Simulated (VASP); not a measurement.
Set up this calculation in VASP 6.6.1, as the native input.

```yaml
Task: single point
Functional: PBE
Potentials_or_basis: VASP PAW PBE potentials, release 64 (Al, Zn)
Cutoff: 400 eV
k_mesh: 4 × 4 × 1
Occupations: gaussian, width 0.1 eV
Spin: no spin polarisation
Dipole_correction: yes
Further_INCAR_settings: ALGO = Normal; EDIFF = 1e-06; NBANDS = 14; NELMDL = -8
```

The structure of AlZn lies in POSCAR:

```
AlZn
1.0
    2.6298542181     -2.6298542181      0.0000000000
    2.6298542181      2.6298542181      0.0000000000
    0.0000000000      0.0000000000     23.8000000000
Al Zn
1 1
Direct
    0.0000000000      0.5000000000      0.2941176471
    0.5000000000      0.0000000000      0.2941176471
```

The input as run:

INCAR

```
  PREC = Accurate
  ENCUT = 400
  EDIFF = 1E-6
  ISMEAR = 0
  SIGMA = 0.1
  LREAL = False
  LASPH = True
  NELM = 120
  ALGO = Normal
  ISIF = 2
  LWAVE = False
  LCHARG = True
  LDIPOL = True
  IDIPOL = 3
  DIPOL = 0.5 0.5 0.294
  GGA = PE
  LELF = True
  LVHAR = True
  LVACPOTAV = True
  NBANDS = 14
  GGA_COMPAT = False
  NELMDL = -8
```

KPOINTS

```
Automatic mesh
0
Gamma
  4 4 1
```

Potentials or basis: VASP PAW PBE potentials, release 64 (Al, Zn).

Run with:

```sh
$ cat potpaw_PBE.64/Al/POTCAR potpaw_PBE.64/Zn/POTCAR > POTCAR
$ mpirun -np 1 vasp_std > vasp.out
```

Wall time 55 s on 1 thread of Intel Xeon 8259CL (shared host), peak memory 0.28 GiB.
